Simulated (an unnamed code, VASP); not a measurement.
CdO: VASP beside the unnamed code

Contents of POSCAR:

```
CdO
1.0
    0.0000000000      2.3495000000      2.3495000000
    2.3495000000      0.0000000000      2.3495000000
    2.3495000000      2.3495000000      0.0000000000
Cd O
1 1
Direct
    0.0000000000      0.0000000000      0.0000000000
    0.5000000000      0.5000000000      0.5000000000
```

File INCAR.step1:

```
PREC = Accurate
ENCUT = 520
EDIFF = 1E-5
ISMEAR = 0
SIGMA = 0.01
LREAL = False
LASPH = True
NELM = 120
ALGO = Normal
ISIF = 2
LWAVE = True
LCHARG = False
NBANDS = 16
GGA = PE
GGA_COMPAT = False
```

Contents of INCAR.step2:

```
PREC = Accurate
ENCUT = 520
EDIFF = 1E-6
ISMEAR = 0
SIGMA = 0.01
LREAL = False
LASPH = True
NELM = 120
ALGO = Normal
ISIF = 2
LWAVE = False
LCHARG = False
GGA = PE
LHFCALC = True
AEXX = 0.4
HFSCREEN = 0.20786987370883472
PRECFOCK = Normal
NBANDS = 16
ISTART = 1
GGA_COMPAT = False
```

KPOINTS

```
Automatic mesh
0
Gamma
  6 6 6
```

Input for the unnamed code:

```yaml
crystal:
  lattice:
    - [0.0, 2.3495, 2.3495]
    - [2.3495, 0.0, 2.3495]
    - [2.3495, 2.3495, 0.0]
  atoms:
    - { symbol: Cd, position: [0.0, 0.0, 0.0] }
    - { symbol: O, position: [0.5, 0.5, 0.5] }
kpoints:
  mp_grid:
    grid: [6, 6, 6]
hamiltonian:
  xc:
    exchange: pbe
    correlation: pbe
    exx:
      coeff: 0.4
      omega: 0.20786987370883472
scf:
  occupations:
    method: fixed
output:
  eigenvalues: true
```

Alike in both runs: task single point; functional PBE-based screened hybrid with a share of 0.4 of exact exchange and HFSCREEN = 0.20786987370883472; k mesh 6 × 6 × 6; no spin polarisation.

```csv
,VASP,unnamed code
version,VASP 6.6.1,unnamed code
potentials or method,"VASP PAW PBE potentials, release 64 (Cd, O), cutoff 520 eV","plane waves, PAW"
occupations,"gaussian, width 0.01 eV",fixed
valence electrons in the cell,18,26
```

```csv
,VASP,unnamed code,unnamed code less VASP
gap on the k mesh at the Fermi level (eV),1.79,1.82,+0.037
```

VASP's potentials were made for PBE, not for PBE-based screened hybrid. VASP's potentials hold 18 valence electrons a cell and the unnamed code's 26, so a difference there can come from the potentials and not from the codes. The unnamed code's warnings: metallic iterate, metallic semilocal start.
